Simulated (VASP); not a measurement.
Input of a VASP 6.6.1 run:

The input INCAR:

```
SYSTEM = AlP
  PREC = Accurate
  ENCUT = 400
  EDIFF = 1E-6
  ISMEAR = 0
  SIGMA = 0.02
  LREAL = .FALSE.
  LASPH = .TRUE.
  NELM = 120
  ALGO = Normal
  ISIF = 2
  LWAVE = .FALSE.
  LCHARG = .FALSE.
  LDIPOL = .TRUE.
  IDIPOL = 3
  DIPOL = 0.5 0.5 0.500
  GGA = CA
  NBANDS = 11
  GGA_COMPAT = .FALSE.
  NELMDL = -8
```

The input KPOINTS:

```
regular mesh
0
G
  9 9 1
  0 0 0
```

File POSCAR:

```
AlP
1.0
    3.6510000000      0.0000000000      0.0000000000
   -1.8255000000      3.1618587492      0.0000000000
    0.0000000000      0.0000000000     28.0000000000
Al P
1 1
Direct
    0.3333333333      0.6666666667      0.5178571429
    0.6666666667      0.3333333333      0.4821428571
```

Potentials or basis: VASP PAW LDA potentials, release 64 (Al, P).

Run with:

```bash
$ cat potpaw_LDA.64/Al/POTCAR potpaw_LDA.64/P/POTCAR > POTCAR
$ mpirun -np 1 vasp_std > vasp.out
```

(1) Estimate the largest force.

(2) What does it give for the band gap on the k mesh?

Answers

(1) 2.130 eV/Å.

(2) 0.33 eV.

Caveat: semilocal functionals underestimate gaps, and a narrow one can read as zero.

Timing: the LDA single point behind this (2 atoms in its input) needed 77 s of wall time on one MPI rank of Intel Xeon 8259CL. The host was shared with other jobs, which can slow a run.
